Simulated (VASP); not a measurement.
Set up this calculation in VASP 6.6.1, as the native input.

```yaml
Task: single point
Functional: PBE
Potentials_or_basis: VASP PAW PBE potentials, release 64 (Cm, Si)
Cutoff: 520 eV
k_mesh: 8 × 8 × 4
Occupations: gaussian, width 0.05 eV
Spin: collinear spin
Starting_moments: "[7.69, -7.69, 0.0, 0.0] μB"
Hubbard_terms: Cm f U = 4.0 eV
Dipole_correction: no
Further_INCAR_settings: ALGO = Normal; EDIFF = 1e-07; NBANDS = 34
```

The structure of CmSi lies in POSCAR:

```
CmSi
1.0
    3.7456553158      0.0000000000      0.0000000000
    0.0000000000      3.7456553158      0.0000000000
    0.0000000000      0.0000000000      6.5523504073
Cm Si
2 2
Direct
    0.0000000000      0.0000000000      0.0000000000
    0.0000000000      0.0000000000      0.5000000000
    0.5000000000      0.5000000000      0.2500061870
    0.5000000000      0.5000000000      0.7499938130
```

The input as run:

INCAR

```
SYSTEM = CmSi
PREC = Accurate
ENCUT = 520
EDIFF = 1E-7
ISMEAR = 0
SIGMA = 0.05
LREAL = .FALSE.
LASPH = .TRUE.
NELM = 150
ALGO = Normal
ISIF = 2
LWAVE = .FALSE.
LCHARG = .FALSE.
ISPIN = 2
MAGMOM = 7.69 -7.69 0 0
LORBIT = 11
LMAXMIX = 6
LDAU = .TRUE.
LDAUTYPE = 2
LDAUL = 3 -1
LDAUU = 4 0
LDAUJ = 0 0
LDAUPRINT = 1
GGA = PE
NBANDS = 34
```

KPOINTS

```
regular mesh
0
G
  8 8 4
  0 0 0
```

Potentials or basis: VASP PAW PBE potentials, release 64 (Cm, Si).

Run with:

```console
$ cat potpaw_PBE.64/Cm/POTCAR potpaw_PBE.64/Si/POTCAR > POTCAR
$ mpirun -np 1 vasp_std > vasp.out
```

Results of the run:

The pressure is -0.3 GPa and the band gap on the k mesh is zero (filled and empty bands overlap). The net moment is 0.00 μB per cell, the site moments are Cm +7.04, -7.04; Si -0.00 μB and the valence electrons inside the program's atomic spheres are Cm 16.23; Si 1.61.

Caveat: the magnetic or orbital state may not be the lowest; spin-orbit coupling is left out, which moves the levels of the heavy elements; the U is typed as a test and isn't derived for this compound.

It took 4.9 min on 1 thread of Intel(R) Xeon(R) 6975P-C (Granite Rapids), with other jobs on the host, peak memory 0.37 GiB.
